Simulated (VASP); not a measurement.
# KCdRu (P4/mmm) in VASP: notebook

Runs on KCdRu. Level: PBE. Tasks: single point, relaxation of cell and atoms.

All numbers are computed with VASP 6.6.1; they aren't measurements. Logs are shortened: lines on timing, memory, paths and dates and some standing lists are left out, and cuts for length are marked.

## 1. The cell of the first run

Symmetry: P4/mmm, No. 123, tetragonal system. Conventional cell: a = 3.805 Å, b = 3.805 Å, c = 5.833 Å, α = 90.00°, β = 90.00°, γ = 90.00°. K (site symmetry 4/mmm) has 2 Cd at 2.92 Å and 4 K at 3.80 Å and 8 Ru at 3.97 Å within 4.0 Å. Cd (site symmetry 4/mmm) has 4 Ru at 2.69 Å and 2 K at 2.92 Å within 3.5 Å. Ru (site symmetry 4/mmm) has 4 Cd at 2.69 Å within 3.5 Å.

The cell was generated, and may not be a known phase.

## 2. Single point, PBE

Contents of INCAR:

```
SYSTEM = KCdRu
PREC = Accurate ; ENCUT = 500
EDIFF = 1E-6 ; ISMEAR = 0
SIGMA = 0.1 ; LREAL = .False.
LASPH = .True. ; NELM = 120
ALGO = Normal ; ISIF = 2
LWAVE = .False. ; LCHARG = .False.
GGA = PE ; NBANDS = 24
GGA_COMPAT = .False.
```

Contents of KPOINTS:

```
regular mesh
0
Gamma
  4 4 4
  0 0 0
```

Contents of POSCAR:

```
KCdRu
1.0
    3.8046844200      0.0000000000      0.0000000000
    0.0000000000      3.8046844200      0.0000000000
    0.0000000000      0.0000000000      5.8325508500
K Cd Ru
1 1 1
Direct
    0.5000000000      0.5000000000      0.5000000000
    0.5000000000      0.5000000000      0.0000000000
    0.0000000000      0.0000000000      0.0000000000
```

Potentials or basis: VASP PAW PBE potentials, release 64 (K_sv, Cd, Ru_pv).

On the command line:

```bash
cat potpaw_PBE.64/K_sv/POTCAR potpaw_PBE.64/Cd/POTCAR potpaw_PBE.64/Ru_pv/POTCAR > POTCAR
mpirun -np 1 vasp_std > vasp.out
```

OUTCAR:

```text
SYSTEM = KCdRu
   PREC = Accurate
   ENCUT = 500
   EDIFF = 1E-6
   ISMEAR = 0
   LREAL = .False.
   LASPH = .True.
   NELM = 120
   ISIF = 2
   GGA = PE

 ion  position               nearest neighbor table
   1  0.500  0.500  0.500-   2 2.92   2 2.92
   2  0.500  0.500  0.000-   3 2.69   3 2.69   3 2.69   3 2.69   1 2.92   1 2.92
   3  0.000  0.000  0.000-   2 2.69   2 2.69   2 2.69   2 2.69

  LATTYP: Found a simple tetragonal cell.
 ALAT       =     3.8046844200
 C/A-ratio  =     1.5329920188

  Lattice vectors:

 A1 = (   3.8046844200,   0.0000000000,   0.0000000000)
 A2 = (   0.0000000000,   3.8046844200,   0.0000000000)
 A3 = (   0.0000000000,   0.0000000000,   5.8325508500)

Analysis of symmetry for initial positions (statically):
=====================================================================
 Subroutine PRICEL returns:
 Original cell was already a primitive cell.

 Routine SETGRP: Setting up the symmetry group for a
 simple tetragonal supercell.

 Subroutine GETGRP returns: Found 16 space group operations
 (whereof 16 operations were pure point group operations)
 out of a pool of 16 trial point group operations.

The static configuration has the point symmetry D_4h.

Analysis of symmetry for dynamics (positions and initial velocities):
=====================================================================
 Subroutine PRICEL returns:
 Original cell was already a primitive cell.

 Routine SETGRP: Setting up the symmetry group for a
 simple tetragonal supercell.

 Subroutine GETGRP returns: Found 16 space group operations
 (whereof 16 operations were pure point group operations)
 out of a pool of 16 trial point group operations.

The dynamic configuration has the point symmetry D_4h.

 Subroutine INISYM returns: Found 16 space group operations
 (whereof 16 operations are pure point group operations),
 and found     1 'primitive' translations

----------------------------------------------------------------------------------------

                                     Primitive cell

  volume of cell :      84.4298

  direct lattice vectors                    reciprocal lattice vectors
     3.804684420  0.000000000  0.000000000     0.262833888  0.000000000  0.000000000
     0.000000000  3.804684420  0.000000000     0.000000000  0.262833888  0.000000000
     0.000000000  0.000000000  5.832550850     0.000000000  0.000000000  0.171451570

  length of vectors
     3.804684420  3.804684420  5.832550850     0.262833888  0.262833888  0.171451570

  position of ions in fractional coordinates (direct lattice)
     0.500000000  0.500000000  0.500000000
     0.500000000  0.500000000  0.000000000
     0.000000000  0.000000000  0.000000000

  ion indices of the primitive-cell ions
   primitive index   ion index
                 1           1
                 2           2
                 3           3

----------------------------------------------------------------------------------------

 KPOINTS: regular mesh

Automatic generation of k-mesh.
 Grid dimensions read from file:
 generate k-points for:    4    4    4

 Generating k-lattice:

  Cartesian coordinates                     Fractional coordinates (reciprocal lattice)
     0.065708472  0.000000000  0.000000000     0.250000000  0.000000000  0.000000000
     0.000000000  0.065708472  0.000000000     0.000000000  0.250000000  0.000000000
     0.000000000  0.000000000  0.042862892     0.000000000  0.000000000  0.250000000

  Length of vectors
     0.065708472  0.065708472  0.042862892

  Shift w.r.t. Gamma in fractional coordinates (k-lattice)
     0.000000000  0.000000000  0.000000000

 Subroutine IBZKPT returns following result:
 ===========================================

 Found     18 irreducible k-points:

 Following reciprocal coordinates:
            Coordinates               Weight
  0.000000  0.000000  0.000000      1.000000
  0.250000  0.000000  0.000000      4.000000
  0.500000  0.000000  0.000000      2.000000
  0.250000  0.250000  0.000000      4.000000
  0.500000  0.250000  0.000000      4.000000
  0.500000  0.500000  0.000000      1.000000
[... 10 lines left out ...]
  0.500000  0.250000  0.500000      4.000000
  0.500000  0.500000  0.500000      1.000000
   k-points           NKPTS =     18   k-points in BZ     NKDIM =     18   number of bands    NBANDS=     24
   number of dos      NEDOS =    301   number of ions     NIONS =      3
   total plane-waves  NPLWV =  37632
   dimension x,y,z NGX =    28 NGY =   28 NGZ =   48
   dimension x,y,z NGXF=    56 NGYF=   56 NGZF=   96
   ions per type =               1   1   1
   NGX,Y,Z   is equivalent  to a cutoff of  12.23, 12.23, 13.68 a.u.
   NGXF,Y,Z  is equivalent  to a cutoff of  24.47, 24.47, 27.36 a.u.
 SYSTEM =  KCdRu
   PREC   = accura    normal or accurate (medium, high low for compatibility)
   ISTART =      0    job   : 0-new  1-cont  2-samecut
   ICHARG =      2    charge: 1-file 2-atom 10-const
   ISPIN  =      1    spin polarized calculation?
   LNONCOLLINEAR =      F non collinear calculations
   LSORBIT =      F    spin-orbit coupling
   LASPH  =      T    aspherical Exc in radial PAW
   ENCUT  =  500.0 eV  36.75 Ry    6.06 a.u.   6.94  6.94 10.63*2*pi/ulx,y,z
   NELM   =    120;   NELMIN=  2; NELMDL= -5     # of ELM steps
   EDIFF  = 0.1E-05   stopping-criterion for ELM
   LREAL  =      F    real-space projection
   EDIFFG = 0.1E-04   stopping-criterion for IOM
   NSW    =      0    number of steps for IOM
   IBRION =     -1    ionic relax: 0-MD 1-quasi-New 2-CG
   NFREE  =      0    steps in history (QN), initial steepest desc. (CG)
   ISIF   =      2    stress and relaxation
   ISYM   =      2    0-nonsym 1-usesym 2-fastsym
   POTIM  = 0.5000    time-step for ionic-motion
   TEBEG  =    0.0;   TEEND  =   0.0 temperature during run
   PSTRESS=    0.0 pullay stress
   NELECT =      35.0000    total number of electrons
   NUPDOWN=      -1.0000    fix difference up-down
   EMIN   =  10.00;   EMAX   =-10.00  energy-range for DOS
   EFERMI =   0.00;   METHOD = LEGACY
   ISMEAR =     0;   SIGMA  =   0.10  broadening in eV -4-tet -1-fermi 0-gaus
   EFERMI_NEDOS =   21; number of points for ismear=-14 and -15
   IALGO  =     38    algorithm
   IMIX   =      4    mixing-type and parameters
     AMIX     =   0.40;   BMIX     =  1.00
     AMIX_MAG =   1.60;   BMIX_MAG =  1.00
  volume/ion in A,a.u.               =      28.14       189.92
  Fermi-wavevector in a.u.,A,eV,Ry     =   1.220672  2.306735 20.273220  1.490040
  Thomas-Fermi vector in A             =   2.355881
   LORBIT       =      0    0 simple, 1 ext, 2 COOP (PROOUT), +10 PAW based schemes
   GGA     = PE    functional components
   LHFCALC =     F    Hartree Fock is set to
   AEXX    =    0.0000 exact exchange contribution
   IVDW    =     0    specifies the selected vdW correction
   LEPSILON=     F    determine dielectric tensor
   LRPA    =     F    only Hartree local field effects (RPA)
 non-spin polarized calculation
 Gauss-broadening in eV      SIGMA  =   0.10
  energy-cutoff  :      500.00
  volume of cell :       84.43
 maximum number of plane-waves:      2165
 NGX is ok and might be reduce to    28

 number of electron      35.0000003 magnetization

 Free energy of the ion-electron system (eV)
  ---------------------------------------------------
  ext. energy  EPLUGINS =         0.00000000
  ---------------------------------------------------
  free energy    TOTEN  =        -8.10131514 eV

  energy without entropy =       -8.06830571  energy(sigma->0) =       -8.08481042

 E-fermi :   2.0528     XC(G=0):  -9.1006

 val. band max:        2.0410770253   @ k =   0.5000   0.0000   0.0000
 cond. band min:       2.0611612370   @ k =   0.2500   0.0000   0.5000
 fundamental gap:      0.0200842117
 Fermi energy:         2.0528199229

 k-point     1 :       0.0000    0.0000    0.0000
  band No.  band energies     occupation
      1     -39.4022      2.00000
      2     -39.4022      2.00000
      3     -39.0217      2.00000
      4     -28.7740      2.00000
      5     -12.3808      2.00000
      6     -12.1505      2.00000
[... 16 lines left out ...]
     23       7.4260      0.00000
     24       9.4808      0.00000

 k-point     2 :       0.2500    0.0000    0.0000
  band No.  band energies     occupation
      1     -39.4092      2.00000
      2     -39.4030      2.00000
      3     -39.0213      2.00000
      4     -28.7642      2.00000
      5     -12.3635      2.00000
      6     -12.2836      2.00000
[... 16 lines left out ...]
     23       8.2162      0.00000
     24       8.6477      0.00000

 k-point     3 :       0.5000    0.0000    0.0000
  band No.  band energies     occupation
      1     -39.4162      2.00000
      2     -39.4039      2.00000
      3     -39.0209      2.00000
      4     -28.7543      2.00000
      5     -12.4122      2.00000
      6     -12.3461      2.00000
[... 16 lines left out ...]
     23       7.7858      0.00000
     24       8.5842      0.00000

 k-point     4 :       0.2500    0.2500    0.0000
  band No.  band energies     occupation
      1     -39.4100      2.00000
      2     -39.4075      2.00000
      3     -39.0209      2.00000
      4     -28.7545      2.00000
      5     -12.3465      2.00000
      6     -12.2727      2.00000
[... 16 lines left out ...]
     23       8.1916      0.00000
     24       8.2173      0.00000

 k-point     5 :       0.5000    0.2500    0.0000
  band No.  band energies     occupation
      1     -39.4145      2.00000
      2     -39.4083      2.00000
      3     -39.0204      2.00000
      4     -28.7448      2.00000
      5     -12.3922      2.00000
      6     -12.3294      2.00000
[... 16 lines left out ...]
     23       7.2849      0.00000
     24       8.2767      0.00000

 k-point     6 :       0.5000    0.5000    0.0000
  band No.  band energies     occupation
      1     -39.4128      2.00000
      2     -39.4128      2.00000
      3     -39.0199      2.00000
      4     -28.7352      2.00000
      5     -12.3721      2.00000
      6     -12.3721      2.00000
[... 16 lines left out ...]
     23       7.5849      0.00000
     24       7.5849      0.00000
[... 217 lines left out ...]
 k-point    15 :       0.5000    0.0000    0.5000
  band No.  band energies     occupation
      1     -39.4162      2.00000
      2     -39.4039      2.00000
      3     -39.0209      2.00000
      4     -28.7530      2.00000
      5     -12.4140      2.00000
      6     -12.4138      2.00000
[... 16 lines left out ...]
     23       8.9221      0.00000
     24       8.9876      0.00000

 k-point    16 :       0.2500    0.2500    0.5000
  band No.  band energies     occupation
      1     -39.4100      2.00000
      2     -39.4075      2.00000
      3     -39.0209      2.00000
      4     -28.7531      2.00000
      5     -12.4157      2.00000
      6     -12.2749      2.00000
[... 16 lines left out ...]
     23       7.3301      0.00000
     24       8.2603      0.00000

 k-point    17 :       0.5000    0.2500    0.5000
  band No.  band energies     occupation
      1     -39.4145      2.00000
      2     -39.4083      2.00000
      3     -39.0204      2.00000
      4     -28.7434      2.00000
      5     -12.3970      2.00000
      6     -12.3950      2.00000
[... 16 lines left out ...]
     23       7.4329      0.00000
     24       8.1717      0.00000

 k-point    18 :       0.5000    0.5000    0.5000
  band No.  band energies     occupation
      1     -39.4128      2.00000
      2     -39.4128      2.00000
      3     -39.0200      2.00000
      4     -28.7339      2.00000
      5     -12.3802      2.00000
      6     -12.3759      2.00000
[... 16 lines left out ...]
     23       6.3838      0.00000
     24       8.3297      0.00000

------------------------ aborting loop because EDIFF is reached ----------------------------------------

  FORCE on cell =-STRESS in cart. coord.  units (eV):
  Direction    XX          YY          ZZ          XY          YZ          ZX
  --------------------------------------------------------------------------------------
  -------------------------------------------------------------------------------------
  Total       -0.8029497     -0.8029497      3.7669571      0.0000000      0.0000000      0.0000000
  in kB      -15.2371269    -15.2371269     71.4834389      0.0000000      0.0000000      0.0000000
  external PRESSURE =      13.6697284 kB  Pullay stress =       0.0000000 kB

 VOLUME and BASIS-vectors are now :
 -----------------------------------------------------------------------------
  energy-cutoff  :      500.00
  volume of cell :       84.43
      direct lattice vectors                 reciprocal lattice vectors
     3.804684420  0.000000000  0.000000000     0.262833888  0.000000000  0.000000000
     0.000000000  3.804684420  0.000000000     0.000000000  0.262833888  0.000000000
     0.000000000  0.000000000  5.832550850     0.000000000  0.000000000  0.171451570

 POSITION                                       TOTAL-FORCE (eV/Angst)
 -----------------------------------------------------------------------------------
      1.90234      1.90234      2.91628         0.000000      0.000000      0.000000
      1.90234      1.90234      0.00000         0.000000      0.000000      0.000000
      0.00000      0.00000      0.00000         0.000000      0.000000      0.000000
 -----------------------------------------------------------------------------------
    total drift:                                0.000000      0.000000     -0.000000

  FREE ENERGIE OF THE ION-ELECTRON SYSTEM (eV)
  ---------------------------------------------------
  free  energy   TOTEN  =        -8.1013151380 eV

  energy  without entropy=       -8.0683057109  energy(sigma->0) =       -8.08481042
```

It took 17 s on 1 thread of Intel Xeon 8481C, shared host; peak memory 0.2 GiB.

What came out:

- Free energy: -8.1013 eV
- Pressure: 1.4 GPa
- Band gap on the k mesh: zero (an odd number of electrons rules out a gap without spin polarisation)

Levels at points of the mesh, in eV from the Fermi level:
```csv
k point,band 14,band 15,band 16,band 17,band 18,band 19,band 20,band 21
"(0.00, 0.00, 0.00)",-0.82,-0.74,0.04,0.04,0.49,0.92,2.86,4.74
"(0.50, 0.00, 0.00)",-2.51,-1.20,-1.03,-0.35,-0.01,0.50,2.86,3.90
"(0.50, 0.50, 0.00)",-0.43,-0.43,-0.25,0.23,0.64,0.64,2.56,3.61
"(0.00, 0.00, 0.50)",-1.14,-0.73,-0.15,0.05,0.05,0.49,3.48,4.58
"(0.50, 0.00, 0.50)",-2.30,-1.39,-1.22,-0.17,-0.04,0.51,2.14,3.18
"(0.50, 0.50, 0.50)",-0.39,-0.39,0.11,0.23,0.41,0.41,2.33,3.18
```

Caveat: the k points lie up to 0.41 Å⁻¹ apart, too coarse for converged energies and pressures of a metal.

(Part 1 of 2 ends here.)

The gap in the log of VASP goes by the Fermi energy; the results here count the filled bands.